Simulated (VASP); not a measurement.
# CsSnBr3 (Pm-3m) in VASP: further runs

CsSnBr3 is run at these levels: PBEsol; tasks: single point.

Everything below comes from runs of VASP 6.6.1. Logs are shortened: lines on timing, memory, paths and dates and some standing lists are left out, and cuts for length are marked.

### 1 The cell of the first run

It takes space group Pm-3m (No. 221, cubic). The conventional cell has a = 5.878 Å, b = 5.878 Å, c = 5.878 Å, α = 90.00°, β = 90.00°, γ = 90.00°. Cs (site symmetry m-3m) has 12 Br at 4.16 Å and 8 Sn at 5.09 Å within 5.5 Å. Within 3.9 Å of Sn (site symmetry m-3m) lie 6 Br at 2.94 Å. Br (site symmetry 4/mmm) has 2 Sn at 2.94 Å within 3.9 Å.

### 2 Single point, PBEsol (40.61 Å³/atom)

The input, INCAR:

```
SYSTEM = CsSnBr3
PREC = Accurate
ENCUT = 500
EDIFF = 1E-6
ISMEAR = -1
SIGMA = 0.05
LREAL = .False.
LASPH = .True.
NELM = 120
ALGO = Normal
ISIF = 2
LWAVE = .False.
LCHARG = .True.
GGA = PS
LELF = .True.
LVHAR = .True.
NBANDS = 30
GGA_COMPAT = .False.
```

The input, KPOINTS:

```
regular mesh
0
Gamma
  5 5 5
  0 0 0
```

The input, POSCAR:

```
CsSnBr3
1.0
    5.8776756483      0.0000000000      0.0000000000
    0.0000000000      5.8776756483      0.0000000000
    0.0000000000      0.0000000000      5.8776756483
Cs Sn Br
1 1 3
Direct
    0.0000000000      0.0000000000      0.0000000000
    0.5000000000      0.5000000000      0.5000000000
    0.0000000000      0.5000000000      0.5000000000
    0.5000000000      0.5000000000      0.0000000000
    0.5000000000      0.0000000000      0.5000000000
```

Potentials or basis: VASP PAW PBE potentials, release 64 (Cs_sv, Sn_d, Br).

On the command line:

```sh
$ cat potpaw_PBE.64/Cs_sv/POTCAR potpaw_PBE.64/Sn_d/POTCAR potpaw_PBE.64/Br/POTCAR > POTCAR
$ mpirun -np 1 vasp_std > vasp.out
```

OUTCAR:

```text
SYSTEM = CsSnBr3
   PREC = Accurate
   ENCUT = 500
   EDIFF = 1E-6
   ISMEAR = -1
   LREAL = .False.
   LASPH = .True.
   NELM = 120
   ISIF = 2
   GGA = PS

 ion  position               nearest neighbor table
   1  0.000  0.000  0.000-
   2  0.500  0.500  0.500-   3 2.94   4 2.94   5 2.94   4 2.94   5 2.94   3 2.94
   3  0.000  0.500  0.500-   2 2.94   2 2.94
   4  0.500  0.500  0.000-   2 2.94   2 2.94
   5  0.500  0.000  0.500-   2 2.94   2 2.94

  LATTYP: Found a simple cubic cell.
 ALAT       =     5.8776756483

  Lattice vectors:

 A1 = (   5.8776756483,   0.0000000000,   0.0000000000)
 A2 = (   0.0000000000,   5.8776756483,   0.0000000000)
 A3 = (   0.0000000000,   0.0000000000,   5.8776756483)

Analysis of symmetry for initial positions (statically):
=====================================================================
 Subroutine PRICEL returns:
 Original cell was already a primitive cell.

 Routine SETGRP: Setting up the symmetry group for a
 simple cubic supercell.

 Subroutine GETGRP returns: Found 48 space group operations
 (whereof 48 operations were pure point group operations)
 out of a pool of 48 trial point group operations.

The static configuration has the point symmetry O_h .

Analysis of symmetry for dynamics (positions and initial velocities):
=====================================================================
 Subroutine PRICEL returns:
 Original cell was already a primitive cell.

 Routine SETGRP: Setting up the symmetry group for a
 simple cubic supercell.

 Subroutine GETGRP returns: Found 48 space group operations
 (whereof 48 operations were pure point group operations)
 out of a pool of 48 trial point group operations.

The dynamic configuration has the point symmetry O_h .

 Subroutine INISYM returns: Found 48 space group operations
 (whereof 48 operations are pure point group operations),
 and found     1 'primitive' translations

----------------------------------------------------------------------------------------

                                     Primitive cell

  volume of cell :     203.0565

  direct lattice vectors                    reciprocal lattice vectors
     5.877675648  0.000000000  0.000000000     0.170135281  0.000000000  0.000000000
     0.000000000  5.877675648  0.000000000     0.000000000  0.170135281  0.000000000
     0.000000000  0.000000000  5.877675648     0.000000000  0.000000000  0.170135281

  length of vectors
     5.877675648  5.877675648  5.877675648     0.170135281  0.170135281  0.170135281

  position of ions in fractional coordinates (direct lattice)
     0.000000000  0.000000000  0.000000000
     0.500000000  0.500000000  0.500000000
     0.000000000  0.500000000  0.500000000
     0.500000000  0.500000000  0.000000000
     0.500000000  0.000000000  0.500000000

  ion indices of the primitive-cell ions
   primitive index   ion index
                 1           1
                 2           2
                 3           3
                 4           4
                 5           5

----------------------------------------------------------------------------------------

 KPOINTS: regular mesh

Automatic generation of k-mesh.
 Grid dimensions read from file:
 generate k-points for:    5    5    5

 Generating k-lattice:

  Cartesian coordinates                     Fractional coordinates (reciprocal lattice)
     0.034027056  0.000000000  0.000000000     0.200000000  0.000000000  0.000000000
     0.000000000  0.034027056  0.000000000     0.000000000  0.200000000  0.000000000
     0.000000000  0.000000000  0.034027056     0.000000000  0.000000000  0.200000000

  Length of vectors
     0.034027056  0.034027056  0.034027056

  Shift w.r.t. Gamma in fractional coordinates (k-lattice)
     0.000000000  0.000000000  0.000000000

 Subroutine IBZKPT returns following result:
 ===========================================

 Found     10 irreducible k-points:

 Following reciprocal coordinates:
            Coordinates               Weight
  0.000000  0.000000  0.000000      1.000000
  0.200000  0.000000  0.000000      6.000000
  0.400000  0.000000  0.000000      6.000000
  0.200000  0.200000  0.000000     12.000000
  0.400000  0.200000  0.000000     24.000000
  0.400000  0.400000  0.000000     12.000000
  0.200000  0.200000  0.200000      8.000000
  0.400000  0.200000  0.200000     24.000000
  0.400000  0.400000  0.200000     24.000000
  0.400000  0.400000  0.400000      8.000000
   k-points           NKPTS =     10   k-points in BZ     NKDIM =     10   number of bands    NBANDS=     30
   number of dos      NEDOS =    301   number of ions     NIONS =      5
   total plane-waves  NPLWV = 110592
   dimension x,y,z NGX =    48 NGY =   48 NGZ =   48
   dimension x,y,z NGXF=    96 NGYF=   96 NGZF=   96
   ions per type =               1   1   3
   NGX,Y,Z   is equivalent  to a cutoff of  13.58, 13.58, 13.58 a.u.
   NGXF,Y,Z  is equivalent  to a cutoff of  27.15, 27.15, 27.15 a.u.
 SYSTEM =  CsSnBr3
   PREC   = accura    normal or accurate (medium, high low for compatibility)
   ISTART =      0    job   : 0-new  1-cont  2-samecut
   ICHARG =      2    charge: 1-file 2-atom 10-const
   ISPIN  =      1    spin polarized calculation?
   LNONCOLLINEAR =      F non collinear calculations
   LSORBIT =      F    spin-orbit coupling
   LASPH  =      T    aspherical Exc in radial PAW
   ENCUT  =  500.0 eV  36.75 Ry    6.06 a.u.  10.72 10.72 10.72*2*pi/ulx,y,z
   NELM   =    120;   NELMIN=  2; NELMDL= -5     # of ELM steps
   EDIFF  = 0.1E-05   stopping-criterion for ELM
   LREAL  =      F    real-space projection
   EDIFFG = 0.1E-04   stopping-criterion for IOM
   NSW    =      0    number of steps for IOM
   IBRION =     -1    ionic relax: 0-MD 1-quasi-New 2-CG
   NFREE  =      0    steps in history (QN), initial steepest desc. (CG)
   ISIF   =      2    stress and relaxation
   ISYM   =      2    0-nonsym 1-usesym 2-fastsym
   POTIM  = 0.5000    time-step for ionic-motion
   TEBEG  =    0.0;   TEEND  =   0.0 temperature during run
   PSTRESS=    0.0 pullay stress
   NELECT =      44.0000    total number of electrons
   NUPDOWN=      -1.0000    fix difference up-down
   EMIN   =  10.00;   EMAX   =-10.00  energy-range for DOS
   EFERMI =   0.00;   METHOD = LEGACY
   ISMEAR =    -1;   SIGMA  =   0.05  broadening in eV -4-tet -1-fermi 0-gaus
   EFERMI_NEDOS =   21; number of points for ismear=-14 and -15
   IALGO  =     38    algorithm
   IMIX   =      4    mixing-type and parameters
     AMIX     =   0.40;   BMIX     =  1.00
     AMIX_MAG =   1.60;   BMIX_MAG =  1.00
  volume/ion in A,a.u.               =      40.61       274.06
  Fermi-wavevector in a.u.,A,eV,Ry     =   0.983302  1.858171 13.155230  0.966882
  Thomas-Fermi vector in A             =   2.114449
   LORBIT       =      0    0 simple, 1 ext, 2 COOP (PROOUT), +10 PAW based schemes
   GGA     = PS    functional components
   LHFCALC =     F    Hartree Fock is set to
   AEXX    =    0.0000 exact exchange contribution
   IVDW    =     0    specifies the selected vdW correction
   LEPSILON=     F    determine dielectric tensor
   LRPA    =     F    only Hartree local field effects (RPA)
 non-spin polarized calculation
  energy-cutoff  :      500.00
  volume of cell :      203.06
 maximum number of plane-waves:      5177
 NGX is ok and might be reduce to    48
   NGX = 21   NGY = 21   NGZ = 21

 number of electron      43.9999997 magnetization

 Free energy of the ion-electron system (eV)
  ---------------------------------------------------
  ext. energy  EPLUGINS =         0.00000000
  ---------------------------------------------------
  free energy    TOTEN  =       -16.79155180 eV

  energy without entropy =      -16.79155180  energy(sigma->0) =      -16.79155180

 E-fermi :   1.8306     XC(G=0):  -7.7515

 val. band max:        0.9169900402   @ k =   0.4000   0.4000   0.4000
 cond. band min:       2.7804032411   @ k =   0.4000   0.4000   0.4000
 fundamental gap:      1.8634132009
 Fermi energy:         1.8305818321

 k-point     1 :       0.0000    0.0000    0.0000
  band No.  band energies     occupation
      1     -20.3134      2.00000
      2     -20.1902      2.00000
      3     -20.1902      2.00000
      4     -20.1646      2.00000
      5     -20.1646      2.00000
      6     -20.1646      2.00000
[... 22 lines left out ...]
     29       6.6488      0.00000
     30       6.6488      0.00000

 k-point     2 :       0.2000    0.0000    0.0000
  band No.  band energies     occupation
      1     -20.3130      2.00000
      2     -20.1902      2.00000
      3     -20.1883      2.00000
      4     -20.1646      2.00000
      5     -20.1646      2.00000
      6     -20.1646      2.00000
[... 22 lines left out ...]
     29       5.9906      0.00000
     30       6.6850      0.00000

 k-point     3 :       0.4000    0.0000    0.0000
  band No.  band energies     occupation
      1     -20.3124      2.00000
      2     -20.1902      2.00000
      3     -20.1853      2.00000
      4     -20.1647      2.00000
      5     -20.1647      2.00000
      6     -20.1646      2.00000
[... 22 lines left out ...]
     29       6.3461      0.00000
     30       7.2142      0.00000

 k-point     4 :       0.2000    0.2000    0.0000
  band No.  band energies     occupation
      1     -20.3127      2.00000
      2     -20.1893      2.00000
      3     -20.1874      2.00000
      4     -20.1647      2.00000
      5     -20.1646      2.00000
      6     -20.1646      2.00000
[... 154 lines left out ...]
     29       6.9725      0.00000
     30       7.0691      0.00000

 k-point     9 :       0.4000    0.4000    0.2000
  band No.  band energies     occupation
      1     -20.3114      2.00000
      2     -20.1858      2.00000
      3     -20.1827      2.00000
      4     -20.1649      2.00000
      5     -20.1648      2.00000
      6     -20.1648      2.00000
[... 22 lines left out ...]
     29       6.7620      0.00000
     30       6.9911      0.00000

 k-point    10 :       0.4000    0.4000    0.4000
  band No.  band energies     occupation
      1     -20.3109      2.00000
      2     -20.1827      2.00000
      3     -20.1827      2.00000
      4     -20.1649      2.00000
      5     -20.1649      2.00000
      6     -20.1649      2.00000
[... 22 lines left out ...]
     29       6.3490      0.00000
     30       7.3909      0.00000

------------------------ aborting loop because EDIFF is reached ----------------------------------------

  FORCE on cell =-STRESS in cart. coord.  units (eV):
  Direction    XX          YY          ZZ          XY          YZ          ZX
  --------------------------------------------------------------------------------------
  -------------------------------------------------------------------------------------
  Total       -1.5727974     -1.5727974     -1.5727974      0.0000000      0.0000000     -0.0000000
  in kB      -12.4098493    -12.4098493    -12.4098493      0.0000000      0.0000000     -0.0000000
  external PRESSURE =     -12.4098493 kB  Pullay stress =       0.0000000 kB

 VOLUME and BASIS-vectors are now :
 -----------------------------------------------------------------------------
  energy-cutoff  :      500.00
  volume of cell :      203.06
      direct lattice vectors                 reciprocal lattice vectors
     5.877675648  0.000000000  0.000000000     0.170135281  0.000000000  0.000000000
     0.000000000  5.877675648  0.000000000     0.000000000  0.170135281  0.000000000
     0.000000000  0.000000000  5.877675648     0.000000000  0.000000000  0.170135281

 POSITION                                       TOTAL-FORCE (eV/Angst)
 -----------------------------------------------------------------------------------
      0.00000      0.00000      0.00000         0.000000      0.000000      0.000000
      2.93884      2.93884      2.93884         0.000000      0.000000      0.000000
      0.00000      2.93884      2.93884         0.000000      0.000000      0.000000
      2.93884      2.93884      0.00000         0.000000      0.000000      0.000000
      2.93884      0.00000      2.93884         0.000000      0.000000      0.000000
 -----------------------------------------------------------------------------------
    total drift:                                0.000000     -0.000000     -0.000000

  FREE ENERGIE OF THE ION-ELECTRON SYSTEM (eV)
  ---------------------------------------------------
  free  energy   TOTEN  =       -16.7915518043 eV

  energy  without entropy=      -16.7915518014  energy(sigma->0) =      -16.79155180
```

Run time: 90 s. Hardware: 1 thread of Intel Xeon 8259CL, shared host; peak memory 0.34 GiB.

What came out:

```yaml
Free_energy: -16.7916 eV
Pressure: -1.2 GPa
Band_gap_on_the_k_mesh: 1.86 eV
```

Levels at points of the mesh, in eV from the valence-band top:
| k point | band 18 | band 19 | band 20 | band 21 | band 22 | band 23 | band 24 | band 25 | band 26 | band 27 |
| --- | --- | --- | --- | --- | --- | --- | --- | --- | --- | --- |
| (0.00, 0.00, 0.00) | -1.95 | -1.95 | -1.83 | -1.83 | -1.83 | 3.13 | 4.26 | 4.26 | 4.89 | 4.89 |

Caveat: the PAW data sets were made with another functional, which shifts forces and pressure a little; spin-orbit coupling is left out, which moves the levels of the heavy elements; an odd mesh through Γ misses points on the zone boundary, where band edges can lie.

[end of part 1 of 2]
